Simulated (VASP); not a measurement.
Crystal: TiO.

```
Ti O
1.0
     4.07909    0.00000    0.00000
     0.00000    4.07909    0.00000
     0.00000    0.00000    4.07909
Ti O
3 3
Direct
  0.50000 0.50000 0.00000
  0.00000 0.50000 0.50000
  0.50000 0.00000 0.50000
  0.00000 0.50000 0.00000
  0.50000 0.00000 0.00000
  0.00000 0.00000 0.50000
```

```yaml
Program: VASP 6.6.1
Task: relaxation of cell and atoms
Functional: PBEsol
Potentials_or_basis: VASP PAW PBE potentials, release 64 (Ti_sv, O)
Cutoff: 600 eV
k_mesh: 10 × 10 × 10
Occupations: gaussian, width 0.1 eV
Spin: no spin polarisation
```

At the start: pressure -6.8 GPa; volume 11.31 Å³/atom.

Task: How do energy, volume and symmetry change on relaxing?

Result: Over 4 steps the energy falls by 7.8 meV/atom and the volume is 10.95 Å³/atom (-3.2 %); space group Pm-3m (No. 221, to 0.1 Å) before and after.

The path:
```
step  energy change (eV)  largest force (eV/Å)  pressure (GPa)  volume (Å³)
   1              0.0000                0.0000           -6.82        67.87
   2              0.0218                0.0000            9.25        63.25
   3             -0.0469                0.0000           -0.08        65.73
   4             -0.0469                0.0000            0.06        65.69
```

Final structure:
```yaml
crystal:
  lattice:
    - [4.03490, 0.00000, 0.00000]
    - [0.00000, 4.03490, 0.00000]
    - [0.00000, 0.00000, 4.03490]
  atoms:
    - { symbol: Ti, position: [0.50000, 0.50000, 0.00000] }
    - { symbol: Ti, position: [0.00000, 0.50000, 0.50000] }
    - { symbol: Ti, position: [0.50000, 0.00000, 0.50000] }
    - { symbol: O, position: [0.00000, 0.50000, 0.00000] }
    - { symbol: O, position: [0.50000, 0.00000, 0.00000] }
    - { symbol: O, position: [0.00000, 0.00000, 0.50000] }
```

Caveat: the PAW data sets were made with another functional, which shifts forces and pressure a little.

Run time: the PBEsol cell relaxation behind this (6 atoms in its input) needed 3.1 min of wall time on one MPI rank of Intel Xeon 6975P-C (Granite Rapids). Launch command: `mpirun -np 1 vasp_std > vasp.out`. The host was shared with other jobs, which can slow a run.
